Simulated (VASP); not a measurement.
# Ga4AsP3 (P1) in VASP: settings compared, part 2 of 2

VASP 6.6.1.

**3. Single point, HSE06**

This run uses another cell than the first one, of 20.80 Å³/atom.

Input file POSCAR:

```
Ga4AsP3
1.0
   11.0013780000      0.0000000000      0.0000000000
    0.0000000000     11.0013780000      0.0000000000
    0.0000000000      0.0000000000     11.0013780000
Ga P As
32 24 8
Direct
    0.0033530000      0.9967270000      0.0049480000
    0.0000180000      0.9998040000      0.4996480000
    0.9998470000      0.4993330000      0.0071660000
    0.0004360000      0.5001760000      0.4922400000
    0.5037110000      0.0030210000      0.9972750000
    0.4998610000      0.9997290000      0.4989180000
    0.4998280000      0.5000880000      0.0082990000
    0.5006600000      0.4993460000      0.4994310000
    0.2546590000      0.2453870000      0.0046750000
    0.2504860000      0.2495570000      0.4993150000
    0.2438400000      0.7496430000      0.0005010000
    0.2544800000      0.7538450000      0.4962810000
    0.7514160000      0.2499760000      0.0069200000
    0.7462350000      0.2455760000      0.4958430000
    0.7464920000      0.7538860000      0.0045010000
    0.7512360000      0.7500330000      0.4991830000
    0.2478370000      0.0033510000      0.2544040000
    0.2511890000      0.9994510000      0.7500860000
    0.2509610000      0.4998650000      0.2511990000
    0.2544640000      0.4963560000      0.7463910000
    0.7504140000      0.9994080000      0.2508060000
    0.7471390000      0.9970480000      0.7463370000
    0.7504230000      0.4998140000      0.2517060000
    0.7469510000      0.5033360000      0.7470990000
    0.0004290000      0.2493430000      0.2512890000
    0.0035190000      0.2455800000      0.7472760000
    0.9998400000      0.7503510000      0.2513160000
    0.0001680000      0.7571880000      0.7501150000
    0.5000460000      0.2493030000      0.2515790000
    0.4972010000      0.2459010000      0.7467190000
    0.5036340000      0.7473800000      0.2542860000
    0.5030090000      0.7536820000      0.7469860000
    0.1253950000      0.1247630000      0.1277070000
    0.1275070000      0.1226450000      0.6230920000
    0.1245140000      0.6248350000      0.1286800000
    0.6253900000      0.1248110000      0.1274510000
    0.6234090000      0.1228320000      0.6231010000
    0.6262950000      0.6249680000      0.1286120000
    0.6242810000      0.6270580000      0.6221230000
    0.3752870000      0.3735720000      0.1287350000
    0.3767480000      0.3726700000      0.6220140000
    0.3764010000      0.8766760000      0.6240550000
    0.8754080000      0.3747150000      0.1297510000
    0.8753160000      0.8748380000      0.1275850000
    0.8744260000      0.8759170000      0.6231230000
    0.3754360000      0.1255360000      0.3762580000
    0.3755470000      0.1236870000      0.8745520000
    0.3764700000      0.6240540000      0.3754110000
    0.8753140000      0.1236880000      0.3743500000
    0.8744720000      0.6259710000      0.3735160000
    0.1265550000      0.3737860000      0.3735530000
    0.1246590000      0.8757480000      0.3752820000
    0.1255430000      0.8771620000      0.8755920000
    0.6245140000      0.3746570000      0.3743590000
    0.6262980000      0.8750790000      0.3762320000
    0.6254890000      0.8757840000      0.8743160000
    0.1262340000      0.6268000000      0.6225980000
    0.3755270000      0.8757400000      0.1264270000
    0.8744310000      0.3735990000      0.6215360000
    0.3765340000      0.6257100000      0.8754740000
    0.8751750000      0.1217920000      0.8764270000
    0.8745950000      0.6276150000      0.8773490000
    0.1274780000      0.3728970000      0.8774160000
    0.6233250000      0.3739270000      0.8764060000
```

Input file INCAR.step1:

```
SYSTEM = Ga4AsP3
ALGO = Normal
EDIFF = 1E-5
ENCUT = 520
GGA = PE
ISIF = 2
ISMEAR = -1
LASPH = .True.
LCHARG = .False.
LREAL = Auto
LUSENCCL = .False.
LWAVE = .True.
NBANDS = 326
NELM = 80
PREC = Accurate
SIGMA = 0.05
```

Input file INCAR.step2:

```
SYSTEM = Ga4AsP3
ALGO = Normal
EDIFF = 1E-7
ENCUT = 520
GGA = PE
HFSCREEN = 0.2079
ISIF = 2
ISMEAR = -1
ISTART = 1
LASPH = .True.
LCHARG = .False.
LHFCALC = .True.
LREAL = Auto
LUSENCCL = .False.
LWAVE = .False.
NBANDS = 326
NELM = 80
PREC = Accurate
PRECFOCK = Fast
SIGMA = 0.05
```

Input file KPOINTS:

```
k-points
0
Gamma
  1 1 1
  0 0 0
```

Potentials or basis: VASP PAW PBE potentials, release 64 (Ga_d, P, As).

Started as:

```
> cat potpaw_PBE.64/Ga_d/POTCAR potpaw_PBE.64/P/POTCAR potpaw_PBE.64/As/POTCAR > POTCAR
> cp INCAR.step1 INCAR
> mpirun -np 1 vasp_gam > vasp.out
> cp INCAR.step2 INCAR
> mpirun -np 1 vasp_gam > vasp.out
```

It took 25 min on 1 × NVIDIA H100 80GB with 1 thread of AMD EPYC 7R13 (Zen 3), shared host; peak memory 1.8 GiB.

It converged, with:

```yaml
Free_energy: -333.3491 eV
Pressure: 1.0 GPa
Largest_force: 0.040 eV/Å
Band_gap_on_the_k_mesh: 2.17 eV
```

Forces on the atoms (eV/Å):
```
Ga  -0.009  0.017 -0.024
Ga  -0.002 -0.004  0.000
Ga   0.013  0.001 -0.017
Ga   0.004  0.008  0.039
Ga  -0.016 -0.021 -0.006
Ga  -0.004 -0.001  0.007
Ga  -0.005  0.002 -0.031
Ga  -0.007  0.002  0.008
Ga  -0.020  0.026 -0.021
Ga   0.006  0.010 -0.001
Ga   0.038  0.004 -0.006
Ga  -0.011 -0.016  0.018
Ga  -0.010 -0.003 -0.021
Ga   0.017  0.015  0.025
Ga   0.015 -0.014 -0.015
Ga   0.002  0.000  0.007
Ga   0.006 -0.014 -0.007
Ga   0.005 -0.004  0.010
Ga   0.001 -0.015 -0.005
Ga  -0.010  0.013  0.016
Ga   0.012 -0.006  0.007
Ga   0.019  0.015  0.024
Ga  -0.003  0.008 -0.007
Ga   0.008 -0.007  0.007
Ga   0.008 -0.002 -0.002
Ga  -0.012  0.018  0.004
Ga  -0.001  0.000  0.006
Ga   0.010 -0.029 -0.004
Ga  -0.009  0.010 -0.002
Ga   0.010  0.018  0.015
Ga  -0.018 -0.001 -0.013
Ga  -0.015 -0.018  0.015
P    0.006 -0.006  0.011
P   -0.010 -0.001 -0.002
P   -0.005  0.001 -0.006
P    0.005 -0.003  0.005
P    0.000  0.001 -0.012
P    0.002  0.007  0.016
P    0.013 -0.013 -0.004
P    0.010  0.001  0.013
P   -0.006 -0.007 -0.006
P   -0.006  0.009 -0.004
P    0.000 -0.002 -0.004
P   -0.015  0.004  0.012
P    0.006  0.004 -0.011
P    0.004 -0.001 -0.009
P    0.007 -0.009 -0.002
P    0.004  0.008 -0.005
P   -0.002 -0.008  0.001
P   -0.003 -0.003 -0.001
P   -0.003 -0.001 -0.003
P   -0.003  0.011  0.001
P   -0.005 -0.011 -0.001
P   -0.003 -0.009  0.002
P    0.007  0.002 -0.011
P   -0.011  0.016  0.017
As  -0.002  0.004 -0.018
As  -0.002 -0.002 -0.001
As  -0.004  0.001 -0.014
As  -0.008  0.010  0.005
As   0.002  0.000  0.000
As  -0.014  0.006  0.002
As  -0.001 -0.014  0.007
As   0.017 -0.006 -0.004
```

Levels at points of the mesh, in eV from the valence-band top:
```csv
k point,band 284,band 285,band 286,band 287,band 288,band 289,band 290,band 291,band 292,band 293
"(0.00, 0.00, 0.00)",-1.00,-0.97,-0.01,-0.01,0.00,2.17,2.21,2.26,2.31,2.31
```

Caveat: the k points lie up to 0.57 Å⁻¹ apart; the PAW data sets were made with another functional, which shifts forces and pressure a little. A k mesh can miss the band edges.
